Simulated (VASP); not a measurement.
# PbF2 (Fm-3m) in VASP: notebook

PbF2 is run at these levels: PBE; tasks: single point.

Program: VASP 6.6.1. These are calculated values, not measurements. Logs are shortened: lines on timing, memory, paths and dates and some standing lists are left out, and cuts for length are marked.

## Step 1: The cell of the first run

It takes space group Fm-3m (No. 225, cubic). Conventional cell: a = 6.001 Å, b = 6.001 Å, c = 6.001 Å, α = 90.00°, β = 90.00°, γ = 90.00°. Pb (site symmetry m-3m) has 8 F at 2.60 Å within 3.4 Å. Within 3.4 Å of F (site symmetry -43m) lie 4 Pb at 2.60 Å and 6 F at 3.00 Å.

## Step 2: Single point, PBE

INCAR

```
SYSTEM = PbF2
PREC     = Accurate       ! precision mode
ENCUT    = 600            ! plane-wave cutoff, eV
EDIFF    = 1E-6           ! SCF threshold, eV
ISMEAR   = 1              ! smearing method
SIGMA    = 0.02           ! smearing width, eV
LREAL    = .FALSE.        ! projectors in reciprocal space
LASPH    = .TRUE.         ! aspherical terms in the spheres
NELM     = 120            ! most SCF steps
ALGO     = Normal         ! electronic algorithm
ISIF     = 2              ! what is computed and relaxed
LWAVE    = .FALSE.        ! write WAVECAR
LCHARG   = .FALSE.        ! write CHGCAR
GGA      = PE             ! functional
NBANDS   = 21             ! bands
GGA_COMPAT= .FALSE.
```

KPOINTS

```
Automatic mesh
0
G
  6 6 6
  0 0 0
```

POSCAR

```
PbF2
1.0
    0.0000000000      3.0004514593      3.0004514593
    3.0004514593      0.0000000000      3.0004514593
    3.0004514593      3.0004514593      0.0000000000
Pb F
1 2
Direct
    0.0000000000      0.0000000000      0.0000000000
    0.2500000000      0.2500000000      0.2500000000
    0.7500000000      0.7500000000      0.7500000000
```

Potentials or basis: VASP PAW PBE potentials, release 64 (Pb_d, F).

The run is started by

```sh
> cat potpaw_PBE.64/Pb_d/POTCAR potpaw_PBE.64/F/POTCAR > POTCAR
> mpirun -np 1 vasp_std > vasp.out
```

OUTCAR:

```text
SYSTEM = PbF2
   PREC = Accurate
   ENCUT = 600
   EDIFF = 1E-6
   ISMEAR = 1
   LREAL = .FALSE.
   LASPH = .TRUE.
   NELM = 120
   ISIF = 2
   GGA = PE

 ion  position               nearest neighbor table
   1  0.000  0.000  0.000-   3 2.60   3 2.60   3 2.60   2 2.60   3 2.60   2 2.60   2 2.60   2 2.60

   2  0.250  0.250  0.250-   1 2.60   1 2.60   1 2.60   1 2.60
   3  0.750  0.750  0.750-   1 2.60   1 2.60   1 2.60   1 2.60

  LATTYP: Found a face centered cubic cell.
 ALAT       =     6.0009029186

  Lattice vectors:

 A1 = (   0.0000000000,   3.0004514593,   3.0004514593)
 A2 = (   3.0004514593,   0.0000000000,   3.0004514593)
 A3 = (   3.0004514593,   3.0004514593,   0.0000000000)

Analysis of symmetry for initial positions (statically):
=====================================================================
 Subroutine PRICEL returns:
 Original cell was already a primitive cell.

 Routine SETGRP: Setting up the symmetry group for a
 face centered cubic supercell.

 Subroutine GETGRP returns: Found 48 space group operations
 (whereof 48 operations were pure point group operations)
 out of a pool of 48 trial point group operations.

The static configuration has the point symmetry O_h .

Analysis of symmetry for dynamics (positions and initial velocities):
=====================================================================
 Subroutine PRICEL returns:
 Original cell was already a primitive cell.

 Routine SETGRP: Setting up the symmetry group for a
 face centered cubic supercell.

 Subroutine GETGRP returns: Found 48 space group operations
 (whereof 48 operations were pure point group operations)
 out of a pool of 48 trial point group operations.

The dynamic configuration has the point symmetry O_h .

 Subroutine INISYM returns: Found 48 space group operations
 (whereof 48 operations are pure point group operations),
 and found     1 'primitive' translations

----------------------------------------------------------------------------------------

                                     Primitive cell

  volume of cell :      54.0244

  direct lattice vectors                    reciprocal lattice vectors
     0.000000000  3.000451459  3.000451459    -0.166641589  0.166641589  0.166641589
     3.000451459  0.000000000  3.000451459     0.166641589 -0.166641589  0.166641589
     3.000451459  3.000451459  0.000000000     0.166641589  0.166641589 -0.166641589

  length of vectors
     4.243279147  4.243279147  4.243279147     0.288631699  0.288631699  0.288631699

  position of ions in fractional coordinates (direct lattice)
     0.000000000  0.000000000  0.000000000
     0.250000000  0.250000000  0.250000000
     0.750000000  0.750000000  0.750000000

  ion indices of the primitive-cell ions
   primitive index   ion index
                 1           1
                 2           2
                 3           3

----------------------------------------------------------------------------------------

 KPOINTS: Automatic mesh

Automatic generation of k-mesh.
 Grid dimensions read from file:
 generate k-points for:    6    6    6

 Generating k-lattice:

  Cartesian coordinates                     Fractional coordinates (reciprocal lattice)
    -0.027773598  0.027773598  0.027773598     0.166666667  0.000000000  0.000000000
     0.027773598 -0.027773598  0.027773598     0.000000000  0.166666667  0.000000000
     0.027773598  0.027773598 -0.027773598     0.000000000  0.000000000  0.166666667

  Length of vectors
     0.048105283  0.048105283  0.048105283

  Shift w.r.t. Gamma in fractional coordinates (k-lattice)
     0.000000000  0.000000000  0.000000000

 Subroutine IBZKPT returns following result:
 ===========================================

 Found     16 irreducible k-points:

 Following reciprocal coordinates:
            Coordinates               Weight
  0.000000  0.000000  0.000000      1.000000
  0.166667  0.000000  0.000000      8.000000
  0.333333  0.000000  0.000000      8.000000
  0.500000  0.000000  0.000000      4.000000
  0.166667  0.166667  0.000000      6.000000
  0.333333  0.166667  0.000000     24.000000
[... 8 lines left out ...]
 -0.333333  0.333333  0.166667     24.000000
 -0.333333  0.500000  0.166667     12.000000
   k-points           NKPTS =     16   k-points in BZ     NKDIM =     16   number of bands    NBANDS=     21
   number of dos      NEDOS =    301   number of ions     NIONS =      3
   total plane-waves  NPLWV =  46656
   dimension x,y,z NGX =    36 NGY =   36 NGZ =   36
   dimension x,y,z NGXF=    72 NGYF=   72 NGZF=   72
   ions per type =               1   2
   NGX,Y,Z   is equivalent  to a cutoff of  14.10, 14.10, 14.10 a.u.
   NGXF,Y,Z  is equivalent  to a cutoff of  28.21, 28.21, 28.21 a.u.
 SYSTEM =  PbF2
   PREC   = accura    normal or accurate (medium, high low for compatibility)
   ISTART =      0    job   : 0-new  1-cont  2-samecut
   ICHARG =      2    charge: 1-file 2-atom 10-const
   ISPIN  =      1    spin polarized calculation?
   LNONCOLLINEAR =      F non collinear calculations
   LSORBIT =      F    spin-orbit coupling
   LASPH  =      T    aspherical Exc in radial PAW
   ENCUT  =  600.0 eV  44.10 Ry    6.64 a.u.   8.47  8.47  8.47*2*pi/ulx,y,z
   NELM   =    120;   NELMIN=  2; NELMDL= -5     # of ELM steps
   EDIFF  = 0.1E-05   stopping-criterion for ELM
   LREAL  =      F    real-space projection
   EDIFFG = 0.1E-04   stopping-criterion for IOM
   NSW    =      0    number of steps for IOM
   IBRION =     -1    ionic relax: 0-MD 1-quasi-New 2-CG
   NFREE  =      0    steps in history (QN), initial steepest desc. (CG)
   ISIF   =      2    stress and relaxation
   ISYM   =      2    0-nonsym 1-usesym 2-fastsym
   POTIM  = 0.5000    time-step for ionic-motion
   TEBEG  =    0.0;   TEEND  =   0.0 temperature during run
   PSTRESS=    0.0 pullay stress
   NELECT =      28.0000    total number of electrons
   NUPDOWN=      -1.0000    fix difference up-down
   EMIN   =  10.00;   EMAX   =-10.00  energy-range for DOS
   EFERMI =   0.00;   METHOD = LEGACY
   ISMEAR =     1;   SIGMA  =   0.02  broadening in eV -4-tet -1-fermi 0-gaus
   EFERMI_NEDOS =   21; number of points for ismear=-14 and -15
   IALGO  =     38    algorithm
   IMIX   =      4    mixing-type and parameters
     AMIX     =   0.40;   BMIX     =  1.00
     AMIX_MAG =   1.60;   BMIX_MAG =  1.00
  volume/ion in A,a.u.               =      18.01       121.52
  Fermi-wavevector in a.u.,A,eV,Ry     =   1.315016  2.485019 23.528093  1.729266
  Thomas-Fermi vector in A             =   2.445228
   LORBIT       =      0    0 simple, 1 ext, 2 COOP (PROOUT), +10 PAW based schemes
   GGA     = PE    functional components
   LHFCALC =     F    Hartree Fock is set to
   AEXX    =    0.0000 exact exchange contribution
   IVDW    =     0    specifies the selected vdW correction
   LEPSILON=     F    determine dielectric tensor
   LRPA    =     F    only Hartree local field effects (RPA)
 non-spin polarized calculation
 Methfessel and Paxton  Order N= 1 SIGMA  =   0.02
  energy-cutoff  :      600.00
  volume of cell :       54.02
 maximum number of plane-waves:      1821
 NGX is ok and might be reduce to    36

 number of electron      27.9999997 magnetization

 Free energy of the ion-electron system (eV)
  ---------------------------------------------------
  ext. energy  EPLUGINS =         0.00000000
  ---------------------------------------------------
  free energy    TOTEN  =       -14.35429903 eV

  energy without entropy =      -14.35429903  energy(sigma->0) =      -14.35429903

 E-fermi :   1.5286     XC(G=0):  -9.2229

 val. band max:        1.4345276096   @ k =   0.5000   0.0000   0.0000
 cond. band min:       5.8617606566   @ k =   0.5000   0.5000   0.0000
 fundamental gap:      4.4272330470
 Fermi energy:         1.5286388322

 k-point     1 :       0.0000    0.0000    0.0000
  band No.  band energies     occupation
      1     -19.3610      2.00000
      2     -18.8043      2.00000
      3     -12.9581      2.00000
      4     -12.9581      2.00000
      5     -12.9581      2.00000
      6     -12.9162      2.00000
[... 13 lines left out ...]
     20      16.5124      0.00000
     21      18.6973      0.00000

 k-point     2 :       0.1667    0.0000    0.0000
  band No.  band energies     occupation
      1     -19.3144      2.00000
      2     -18.8463      2.00000
      3     -12.9500      2.00000
      4     -12.9500      2.00000
      5     -12.9152      2.00000
      6     -12.9152      2.00000
[... 13 lines left out ...]
     20      15.8855      0.00000
     21      17.7932      0.00000

 k-point     3 :       0.3333    0.0000    0.0000
  band No.  band energies     occupation
      1     -19.2031      2.00000
      2     -18.9456      2.00000
      3     -12.9455      2.00000
      4     -12.9455      2.00000
      5     -12.9011      2.00000
      6     -12.9011      2.00000
[... 13 lines left out ...]
     20      15.2887      0.00000
     21      16.2080      0.00000

 k-point     4 :       0.5000    0.0000    0.0000
  band No.  band energies     occupation
      1     -19.1025      2.00000
      2     -19.0386      2.00000
      3     -12.9473      2.00000
      4     -12.9473      2.00000
      5     -12.8899      2.00000
      6     -12.8899      2.00000
[... 13 lines left out ...]
     20      15.1206      0.00000
     21      15.4766      0.00000

 k-point     5 :       0.1667    0.1667    0.0000
  band No.  band energies     occupation
      1     -19.3005      2.00000
      2     -18.8582      2.00000
      3     -12.9400      2.00000
      4     -12.9400      2.00000
      5     -12.9230      2.00000
      6     -12.9110      2.00000
[... 13 lines left out ...]
     20      16.7752      0.00000
     21      17.7512      0.00000
[... 190 lines left out ...]
     20      18.1428      0.00000
     21      18.6382      0.00000

 k-point    14 :       0.5000    0.3333    0.1667
  band No.  band energies     occupation
      1     -19.1419      2.00000
      2     -18.9941      2.00000
      3     -12.9332      2.00000
      4     -12.9126      2.00000
      5     -12.9065      2.00000
      6     -12.8695      2.00000
[... 13 lines left out ...]
     20      17.1615      0.00000
     21      17.9082      0.00000

 k-point    15 :      -0.3333    0.3333    0.1667
  band No.  band energies     occupation
      1     -19.0727      2.00000
      2     -19.0567      2.00000
      3     -12.9321      2.00000
      4     -12.9147      2.00000
      5     -12.8920      2.00000
      6     -12.8455      2.00000
[... 13 lines left out ...]
     20      17.8439      0.00000
     21      17.8600      0.00000

 k-point    16 :      -0.3333    0.5000    0.1667
  band No.  band energies     occupation
      1     -19.0872      2.00000
      2     -19.0379      2.00000
      3     -12.9372      2.00000
      4     -12.9036      2.00000
      5     -12.8840      2.00000
      6     -12.8547      2.00000
[... 13 lines left out ...]
     20      16.6269      0.00000
     21      18.0250      0.00000

------------------------ aborting loop because EDIFF is reached ----------------------------------------

  FORCE on cell =-STRESS in cart. coord.  units (eV):
  Direction    XX          YY          ZZ          XY          YZ          ZX
  --------------------------------------------------------------------------------------
  -------------------------------------------------------------------------------------
  Total       -0.0844433     -0.0844433     -0.0844433      0.0000000      0.0000000     -0.0000000
  in kB       -2.5042968     -2.5042968     -2.5042968      0.0000000      0.0000000     -0.0000000
  external PRESSURE =      -2.5042968 kB  Pullay stress =       0.0000000 kB

 VOLUME and BASIS-vectors are now :
 -----------------------------------------------------------------------------
  energy-cutoff  :      600.00
  volume of cell :       54.02
      direct lattice vectors                 reciprocal lattice vectors
     0.000000000  3.000451459  3.000451459    -0.166641589  0.166641589  0.166641589
     3.000451459  0.000000000  3.000451459     0.166641589 -0.166641589  0.166641589
     3.000451459  3.000451459  0.000000000     0.166641589  0.166641589 -0.166641589

 POSITION                                       TOTAL-FORCE (eV/Angst)
 -----------------------------------------------------------------------------------
      0.00000      0.00000      0.00000         0.000000     -0.000000      0.000000
      1.50023      1.50023      1.50023         0.000000      0.000000      0.000000
      4.50068      4.50068      4.50068        -0.000000     -0.000000     -0.000000
 -----------------------------------------------------------------------------------
    total drift:                                0.000000      0.000000      0.000000

  FREE ENERGIE OF THE ION-ELECTRON SYSTEM (eV)
  ---------------------------------------------------
  free  energy   TOTEN  =       -14.3542990272 eV

  energy  without entropy=      -14.3542990272  energy(sigma->0) =      -14.35429903
```

It took 26 s on 1 thread of Intel Xeon (Emerald Rapids), shared host; peak memory 0.21 GiB.

What came out:

| Item | Value |
| --- | --- |
| Free energy | -14.3543 eV |
| Pressure | -0.3 GPa |
| Band gap on the k mesh | 4.43 eV (least direct gap 4.56 eV) |

Levels at points of the mesh, in eV from the valence-band top:
| k point | band 10 | band 11 | band 12 | band 13 | band 14 | band 15 | band 16 | band 17 | band 18 | band 19 |
| --- | --- | --- | --- | --- | --- | --- | --- | --- | --- | --- |
| (0.00, 0.00, 0.00) | -2.23 | -2.23 | -1.74 | -1.74 | -1.74 | 6.74 | 6.74 | 6.74 | 10.55 | 15.08 |
| (0.50, 0.00, 0.00) | -2.41 | -2.41 | -1.91 | -1.91 | 0.00 | 5.04 | 7.56 | 7.56 | 13.17 | 13.69 |
| (0.50, 0.50, 0.00) | -3.24 | -1.35 | -1.35 | -1.34 | -0.13 | 4.43 | 7.77 | 7.77 | 9.05 | 14.05 |

Caveat: spin-orbit coupling is left out, which moves the levels of the heavy elements.

## Step 3: Single point, PBE

This run uses another cell than the first one, of 18.28 Å³/atom.

INCAR is that of step 2.

KPOINTS is that of step 2.

POSCAR

```
PbF2
1.0
    0.0000000000      3.0153793243      3.0153793243
    3.0153793243      0.0000000000      3.0153793243
    3.0153793243      3.0153793243      0.0000000000
Pb F
1 2
Direct
    0.0000000000      0.0000000000      0.0000000000
    0.2500000000      0.2500000000      0.2500000000
    0.7500000000      0.7500000000      0.7500000000
```

Potentials or basis: VASP PAW PBE potentials, release 64 (Pb_d, F).

The run is started by

```sh
> cat potpaw_PBE.64/Pb_d/POTCAR potpaw_PBE.64/F/POTCAR > POTCAR
> mpirun -np 1 vasp_std > vasp.out
```

It took 26 s on 1 thread of Intel Xeon (Emerald Rapids), shared host; peak memory 0.2 GiB.

The run converged. Its results:

| Quantity | Value |
| --- | --- |
| Free energy | -14.3522 eV |
| Pressure | -1.2 GPa |
| Band gap on the k mesh | 4.42 eV (least direct gap 4.56 eV) |

Levels at points of the mesh, in eV from the valence-band top:
| k point | band 11 | band 12 | band 13 | band 14 | band 15 | band 16 | band 17 | band 18 |
| --- | --- | --- | --- | --- | --- | --- | --- | --- |
| (0.00, 0.00, 0.00) | -2.15 | -1.67 | -1.67 | -1.67 | 6.71 | 6.71 | 6.71 | 10.50 |
| (0.50, 0.00, 0.00) | -2.32 | -1.84 | -1.84 | 0.00 | 5.03 | 7.50 | 7.50 | 13.13 |
| (0.50, 0.50, 0.00) | -1.28 | -1.28 | -1.27 | -0.14 | 4.42 | 7.71 | 7.71 | 9.06 |

Caveat: spin-orbit coupling is left out, which moves the levels of the heavy elements. A k mesh can miss the band edges.
